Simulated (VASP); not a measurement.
Wanted: the native input for a VASP 6.6.1 run.

```
Task                   : single point
Functional             : PBE
Potentials or basis    : VASP PAW PBE potentials, release 64 (Si, Mo_sv, B)
Cutoff                 : 520 eV
k mesh                 : 2 × 2 × 2
Occupations            : methfessel-paxton, width 0.1 eV
Spin                   : no spin polarisation
Dipole correction      : no
Further INCAR settings : LREAL = Auto; ALGO = Normal; EDIFF = 1e-07; NBANDS = 232
```

The structure of Si36BMo18 (a cell with a defect) lies in POSCAR:

```
Si36BMo18
1.0
    9.6508102900      0.0000000000      0.0000000000
    0.0000000000      9.6508102900      0.0000000000
   -3.2169367600     -3.2169367600      7.8733419800
Si Mo B
36 18 1
Direct
    0.2234273683      0.2242103077      0.1632211586
    0.1402071992      0.1138732446      0.3402942495
    0.2228844024      0.2213578985      0.6660311483
    0.1112675381      0.1108968957      0.8336675857
    0.2229672486      0.5553424485      0.1647488453
    0.1153733500      0.4485420585      0.3362799440
    0.2211546236      0.5555655075      0.6644635802
    0.1132378016      0.4448780374      0.8311060305
    0.2234652216      0.8854905653      0.1631991857
    0.1153973533      0.7774130606      0.3364818913
    0.2215578515      0.8894701621      0.6655327577
    0.1114005420      0.7793289134      0.8341467977
    0.5522860568      0.2241608627      0.1631533348
    0.4450087963      0.1120593441      0.3342053485
    0.5551602187      0.2229231418      0.6663161607
    0.4464430397      0.1112914925      0.8352116568
    0.5539595723      0.5555015154      0.1649577782
    0.4453731125      0.4469111181      0.3347104707
    0.5554498792      0.5582399040      0.6669324174
    0.4426327433      0.4454304358      0.8327405334
    0.5523260882      0.8855169710      0.1633890670
    0.4455325592      0.7779109714      0.3349233409
    0.5559991602      0.8876371164      0.6685656502
    0.4452986164      0.7797259756      0.8352055603
    0.8869327369      0.2470697809      0.1591093088
    0.7537880809      0.1139467811      0.3405558919
    0.8887237858      0.2226748420      0.6660129858
    0.7782097659      0.1121502531      0.8336663156
    0.8888209784      0.5558359850      0.1654622654
    0.7767198363      0.4485852129      0.3365147871
    0.8895925149      0.5544286372      0.6644618020
    0.7779539622      0.4457134659      0.8333539959
    0.8870099510      0.8606549619      0.1593959723
    0.7766746461      0.7774539589      0.3364656339
    0.8899824566      0.8896076695      0.6660099375
    0.7795212956      0.7779988327      0.8336533605
    0.0003918526      0.0020908809      0.0039866171
   -0.0012134588      0.0004707522      0.4956827749
    0.0010759601      0.3347205872     -0.0018922079
   -0.0015445057      0.3296356651      0.4940840891
    0.0016346286      0.6651598464     -0.0013122763
    0.0001813208      0.6675129548      0.4998033884
    0.3333595472      0.0006930763     -0.0001309482
    0.3357176905     -0.0007574761      0.5009845895
    0.3329212581      0.3335676287     -0.0020221400
    0.3351369657      0.3353684488      0.4999126178
    0.3328523210      0.6662674336     -0.0013638427
    0.3346176986      0.6680246254      0.5010406013
    0.6712214435      0.0024192595      0.0055800955
    0.6661620528     -0.0002062424      0.5015593137
    0.6654553958      0.3350017961     -0.0010653672
    0.6658810230      0.3354291849      0.5007432689
    0.6655081041      0.6657427995     -0.0002298897
    0.6673153977      0.6679577272      0.5017000417
   -0.0833139416      0.0841762433      0.2498367282
```

The input as run:

INCAR

```
SYSTEM = Si36BMo18
PREC     = Accurate       ! precision mode
ENCUT    = 520            ! plane-wave cutoff, eV
EDIFF    = 1E-7           ! SCF threshold, eV
ISMEAR   = 1              ! smearing method
SIGMA    = 0.1            ! smearing width, eV
LREAL    = Auto         
LASPH    = .True.         ! aspherical terms in the spheres
NELM     = 100            ! most SCF steps
ALGO     = Normal         ! electronic algorithm
ISIF     = 2              ! what is computed and relaxed
LWAVE    = .False.        ! write WAVECAR
LCHARG   = .True.         ! write CHGCAR
GGA      = PE             ! functional
LELF     = .True.         ! ELF
LVHAR    = .True.       
NBANDS   = 232            ! bands
LUSENCCL = .False.
```

KPOINTS

```
Automatic mesh
0
Gamma
  2 2 2
  0 0 0
```

Potentials or basis: VASP PAW PBE potentials, release 64 (Si, Mo_sv, B).

Run with:

```console
$ cat potpaw_PBE.64/Si/POTCAR potpaw_PBE.64/Mo_sv/POTCAR potpaw_PBE.64/B/POTCAR > POTCAR
$ mpirun -np 1 vasp_std > vasp.out
```

Results of the run:

```yaml
Pressure: 2.3 GPa
Largest_force: 0.020 eV/Å
Band_gap_on_the_k_mesh: zero (an odd number of electrons rules out a gap without spin polarisation)
```

Caveat: the k points lie up to 0.40 Å⁻¹ apart, too coarse for converged energies and pressures of a metal; an odd number of electrons without spin polarisation forces a metal; a magnetic or distorted state may lie lower.

Wall time 5.8 min on 1 × NVIDIA H100 80GB with 1 thread of AMD EPYC 7R13 Processor (Zen 3), on a shared host, peak memory 2.2 GiB.
